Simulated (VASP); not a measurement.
# SnTe (Fm-3m) in VASP: single point with PBE

Aim: the single point of SnTe with PBE.

Everything below comes from runs of VASP 6.6.1. Logs are shortened: lines on timing, memory, paths and dates and some standing lists are left out, and cuts for length are marked.

**1. The cell of the first run**

It takes space group Fm-3m (No. 225, cubic). Conventional cell: a = 6.320 Å, b = 6.320 Å, c = 6.320 Å, α = 90.00°, β = 90.00°, γ = 90.00°. Within 4.2 Å of Sn (site symmetry m-3m) lie 6 Te at 3.16 Å. Within 4.2 Å of Te (site symmetry m-3m) lie 6 Sn at 3.16 Å.

**2. Single point, PBE**

INCAR

```
PREC = Accurate
ENCUT = 500
EDIFF = 1E-6
ISMEAR = 0
SIGMA = 0.01
LREAL = F
LASPH = T
NELM = 120
ALGO = Normal
ISIF = 2
LWAVE = F
LCHARG = T
GGA = PE
LELF = T
LVHAR = T
NBANDS = 17
GGA_COMPAT = F
```

KPOINTS

```
Automatic mesh
0
Gamma
  10 10 10
```

POSCAR

```
SnTe
1.0
    0.0000000000      3.1598500000      3.1598500000
    3.1598500000      0.0000000000      3.1598500000
    3.1598500000      3.1598500000      0.0000000000
Sn Te
1 1
Direct
    0.0000000000      0.0000000000      0.0000000000
    0.5000000000      0.5000000000      0.5000000000
```

Potentials or basis: VASP PAW PBE potentials, release 64 (Sn_d, Te).

Command:

```sh
cat potpaw_PBE.64/Sn_d/POTCAR potpaw_PBE.64/Te/POTCAR > POTCAR
mpirun -np 1 vasp_std > vasp.out
```

OUTCAR:

```text
PREC = Accurate
   ENCUT = 500
   EDIFF = 1E-6
   ISMEAR = 0
   LREAL = F
   LASPH = T
   NELM = 120
   ISIF = 2
   GGA = PE

 ion  position               nearest neighbor table
   1  0.000  0.000  0.000-   2 3.16   2 3.16   2 3.16   2 3.16   2 3.16   2 3.16
   2  0.500  0.500  0.500-   1 3.16   1 3.16   1 3.16   1 3.16   1 3.16   1 3.16

  LATTYP: Found a face centered cubic cell.
 ALAT       =     6.3197000000

  Lattice vectors:

 A1 = (   0.0000000000,   3.1598500000,   3.1598500000)
 A2 = (   3.1598500000,   0.0000000000,   3.1598500000)
 A3 = (   3.1598500000,   3.1598500000,   0.0000000000)

Analysis of symmetry for initial positions (statically):
=====================================================================
 Subroutine PRICEL returns:
 Original cell was already a primitive cell.

 Routine SETGRP: Setting up the symmetry group for a
 face centered cubic supercell.

 Subroutine GETGRP returns: Found 48 space group operations
 (whereof 48 operations were pure point group operations)
 out of a pool of 48 trial point group operations.

The static configuration has the point symmetry O_h .

Analysis of symmetry for dynamics (positions and initial velocities):
=====================================================================
 Subroutine PRICEL returns:
 Original cell was already a primitive cell.

 Routine SETGRP: Setting up the symmetry group for a
 face centered cubic supercell.

 Subroutine GETGRP returns: Found 48 space group operations
 (whereof 48 operations were pure point group operations)
 out of a pool of 48 trial point group operations.

The dynamic configuration has the point symmetry O_h .

 Subroutine INISYM returns: Found 48 space group operations
 (whereof 48 operations are pure point group operations),
 and found     1 'primitive' translations

----------------------------------------------------------------------------------------

                                     Primitive cell

  volume of cell :      63.1000

  direct lattice vectors                    reciprocal lattice vectors
     0.000000000  3.159850000  3.159850000    -0.158235359  0.158235359  0.158235359
     3.159850000  0.000000000  3.159850000     0.158235359 -0.158235359  0.158235359
     3.159850000  3.159850000  0.000000000     0.158235359  0.158235359 -0.158235359

  length of vectors
     4.468702725  4.468702725  4.468702725     0.274071682  0.274071682  0.274071682

  position of ions in fractional coordinates (direct lattice)
     0.000000000  0.000000000  0.000000000
     0.500000000  0.500000000  0.500000000

  ion indices of the primitive-cell ions
   primitive index   ion index
                 1           1
                 2           2

----------------------------------------------------------------------------------------

 KPOINTS: Automatic mesh

Automatic generation of k-mesh.
 Grid dimensions read from file:
 generate k-points for:   10   10   10

 Generating k-lattice:

  Cartesian coordinates                     Fractional coordinates (reciprocal lattice)
    -0.015823536  0.015823536  0.015823536     0.100000000  0.000000000  0.000000000
     0.015823536 -0.015823536  0.015823536     0.000000000  0.100000000  0.000000000
     0.015823536  0.015823536 -0.015823536     0.000000000  0.000000000  0.100000000

  Length of vectors
     0.027407168  0.027407168  0.027407168

  Shift w.r.t. Gamma in fractional coordinates (k-lattice)
     0.000000000  0.000000000  0.000000000

 Subroutine IBZKPT returns following result:
 ===========================================

 Found     47 irreducible k-points:

 Following reciprocal coordinates:
            Coordinates               Weight
  0.000000  0.000000  0.000000      1.000000
  0.100000  0.000000  0.000000      8.000000
  0.200000  0.000000  0.000000      8.000000
  0.300000  0.000000  0.000000      8.000000
  0.400000  0.000000  0.000000      8.000000
  0.500000  0.000000  0.000000      4.000000
[... 16 lines left out ...]
  0.300000  0.300000  0.000000      6.000000
  0.400000  0.300000  0.000000     24.000000
 [... further k-points ...]
   k-points           NKPTS =     47   k-points in BZ     NKDIM =     47   number of bands    NBANDS=     17
   number of dos      NEDOS =    301   number of ions     NIONS =      2
   total plane-waves  NPLWV =  46656
   dimension x,y,z NGX =    36 NGY =   36 NGZ =   36
   dimension x,y,z NGXF=    72 NGYF=   72 NGZF=   72
   ions per type =               1   1
   NGX,Y,Z   is equivalent  to a cutoff of  13.39, 13.39, 13.39 a.u.
   NGXF,Y,Z  is equivalent  to a cutoff of  26.79, 26.79, 26.79 a.u.
 SYSTEM =  unknown system
   PREC   = accura    normal or accurate (medium, high low for compatibility)
   ISTART =      0    job   : 0-new  1-cont  2-samecut
   ICHARG =      2    charge: 1-file 2-atom 10-const
   ISPIN  =      1    spin polarized calculation?
   LNONCOLLINEAR =      F non collinear calculations
   LSORBIT =      F    spin-orbit coupling
   LASPH  =      T    aspherical Exc in radial PAW
   ENCUT  =  500.0 eV  36.75 Ry    6.06 a.u.   8.15  8.15  8.15*2*pi/ulx,y,z
   NELM   =    120;   NELMIN=  2; NELMDL= -5     # of ELM steps
   EDIFF  = 0.1E-05   stopping-criterion for ELM
   LREAL  =      F    real-space projection
   EDIFFG = 0.1E-04   stopping-criterion for IOM
   NSW    =      0    number of steps for IOM
   IBRION =     -1    ionic relax: 0-MD 1-quasi-New 2-CG
   NFREE  =      0    steps in history (QN), initial steepest desc. (CG)
   ISIF   =      2    stress and relaxation
   ISYM   =      2    0-nonsym 1-usesym 2-fastsym
   POTIM  = 0.5000    time-step for ionic-motion
   TEBEG  =    0.0;   TEEND  =   0.0 temperature during run
   PSTRESS=    0.0 pullay stress
   NELECT =      20.0000    total number of electrons
   NUPDOWN=      -1.0000    fix difference up-down
   EMIN   =  10.00;   EMAX   =-10.00  energy-range for DOS
   EFERMI =   0.00;   METHOD = LEGACY
   ISMEAR =     0;   SIGMA  =   0.01  broadening in eV -4-tet -1-fermi 0-gaus
   EFERMI_NEDOS =   21; number of points for ismear=-14 and -15
   IALGO  =     38    algorithm
   IMIX   =      4    mixing-type and parameters
     AMIX     =   0.40;   BMIX     =  1.00
     AMIX_MAG =   1.60;   BMIX_MAG =  1.00
  volume/ion in A,a.u.               =      31.55       212.91
  Fermi-wavevector in a.u.,A,eV,Ry     =   1.116199  2.109311 16.951507  1.245901
  Thomas-Fermi vector in A             =   2.252811
   LORBIT       =      0    0 simple, 1 ext, 2 COOP (PROOUT), +10 PAW based schemes
   GGA     = PE    functional components
   LHFCALC =     F    Hartree Fock is set to
   AEXX    =    0.0000 exact exchange contribution
   IVDW    =     0    specifies the selected vdW correction
   LEPSILON=     F    determine dielectric tensor
   LRPA    =     F    only Hartree local field effects (RPA)
 non-spin polarized calculation
 Gauss-broadening in eV      SIGMA  =   0.01
  energy-cutoff  :      500.00
  volume of cell :       63.10
 maximum number of plane-waves:      1639
 NGX is ok and might be reduce to    36

 number of electron      19.9999999 magnetization

 Free energy of the ion-electron system (eV)
  ---------------------------------------------------
  ext. energy  EPLUGINS =         0.00000000
  ---------------------------------------------------
  free energy    TOTEN  =        -7.54948805 eV

  energy without entropy =       -7.54948805  energy(sigma->0) =       -7.54948805

 E-fermi :   6.9040     XC(G=0):  -9.4560

 val. band max:        6.8690047654   @ k =   0.5000   0.0000   0.0000
 cond. band min:       6.9390459279   @ k =   0.5000   0.0000   0.0000
 fundamental gap:      0.0700411625
 Fermi energy:         6.9040394369

 k-point     1 :       0.0000    0.0000    0.0000
  band No.  band energies     occupation
      1     -15.0480      2.00000
      2     -15.0480      2.00000
      3     -15.0427      2.00000
      4     -15.0427      2.00000
      5     -15.0427      2.00000
      6      -5.8903      2.00000
[... 9 lines left out ...]
     16      11.6168      0.00000
     17      13.6953      0.00000

 k-point     2 :       0.1000    0.0000    0.0000
  band No.  band energies     occupation
      1     -15.0484      2.00000
      2     -15.0484      2.00000
      3     -15.0426      2.00000
      4     -15.0422      2.00000
      5     -15.0422      2.00000
      6      -5.8067      2.00000
[... 9 lines left out ...]
     16      11.8245      0.00000
     17      14.3410      0.00000

 k-point     3 :       0.2000    0.0000    0.0000
  band No.  band energies     occupation
      1     -15.0495      2.00000
      2     -15.0495      2.00000
      3     -15.0422      2.00000
      4     -15.0406      2.00000
      5     -15.0406      2.00000
      6      -5.5655      2.00000
[... 9 lines left out ...]
     16      12.4026      0.00000
     17      15.7683      0.00000

 k-point     4 :       0.3000    0.0000    0.0000
  band No.  band energies     occupation
      1     -15.0511      2.00000
      2     -15.0511      2.00000
      3     -15.0417      2.00000
      4     -15.0384      2.00000
      5     -15.0384      2.00000
      6      -5.2028      2.00000
[... 9 lines left out ...]
     16      13.3130      0.00000
     17      17.5272      0.00000
[... 343 lines left out ...]
      1     -15.0516      2.00000
      2     -15.0511      2.00000
      3     -15.0412      2.00000
      4     -15.0390      2.00000
      5     -15.0377      2.00000
      6      -5.0859      2.00000
[... 9 lines left out ...]
     16      14.9260      0.00000
     17      15.3436      0.00000

 k-point    23 :       0.3000    0.3000    0.0000
  band No.  band energies     occupation
      1     -15.0583      2.00000
      2     -15.0451      2.00000
      3     -15.0450      2.00000
      4     -15.0360      2.00000
      5     -15.0360      2.00000
      6      -4.9969      2.00000
[... 9 lines left out ...]
     16      15.4046      0.00000
     17      15.4127      0.00000

 k-point    24 :       0.4000    0.3000    0.0000
  band No.  band energies     occupation
      1     -15.0602      2.00000
      2     -15.0452      2.00000
      3     -15.0450      2.00000
      4     -15.0349      2.00000
      5     -15.0345      2.00000
      6      -4.7204      2.00000
[... 9 lines left out ...]
     16      16.0681      0.00000
     17      16.4769      0.00000

 [... further k-points ...]
[... 5 lines left out ...]
  --------------------------------------------------------------------------------------
  -------------------------------------------------------------------------------------
  Total        0.7043876      0.7043876      0.7043876      0.0000000      0.0000000      0.0000000
  in kB       17.8851626     17.8851626     17.8851626      0.0000000      0.0000000      0.0000000
  external PRESSURE =      17.8851626 kB  Pullay stress =       0.0000000 kB

 VOLUME and BASIS-vectors are now :
 -----------------------------------------------------------------------------
  energy-cutoff  :      500.00
  volume of cell :       63.10
      direct lattice vectors                 reciprocal lattice vectors
     0.000000000  3.159850000  3.159850000    -0.158235359  0.158235359  0.158235359
     3.159850000  0.000000000  3.159850000     0.158235359 -0.158235359  0.158235359
     3.159850000  3.159850000  0.000000000     0.158235359  0.158235359 -0.158235359

 POSITION                                       TOTAL-FORCE (eV/Angst)
 -----------------------------------------------------------------------------------
      0.00000      0.00000      0.00000        -0.000000     -0.000000     -0.000000
      3.15985      3.15985      3.15985         0.000000      0.000000      0.000000
 -----------------------------------------------------------------------------------
    total drift:                               -0.000000      0.000000      0.000000

  FREE ENERGIE OF THE ION-ELECTRON SYSTEM (eV)
  ---------------------------------------------------
  free  energy   TOTEN  =        -7.5494880517 eV

  energy  without entropy=       -7.5494880515  energy(sigma->0) =       -7.54948805
```

It took 63 s on 1 thread of Intel Xeon (Emerald Rapids), shared host; peak memory 0.23 GiB.

What came out:

| Quantity | Value |
| --- | --- |
| Free energy | -7.5495 eV |
| Pressure | 1.8 GPa |
| Band gap on the k mesh | 0.07 eV |

Caveat: semilocal functionals underestimate gaps, and a narrow one can read as zero; spin-orbit coupling is left out, which moves the levels of the heavy elements. A k mesh can miss the band edges.
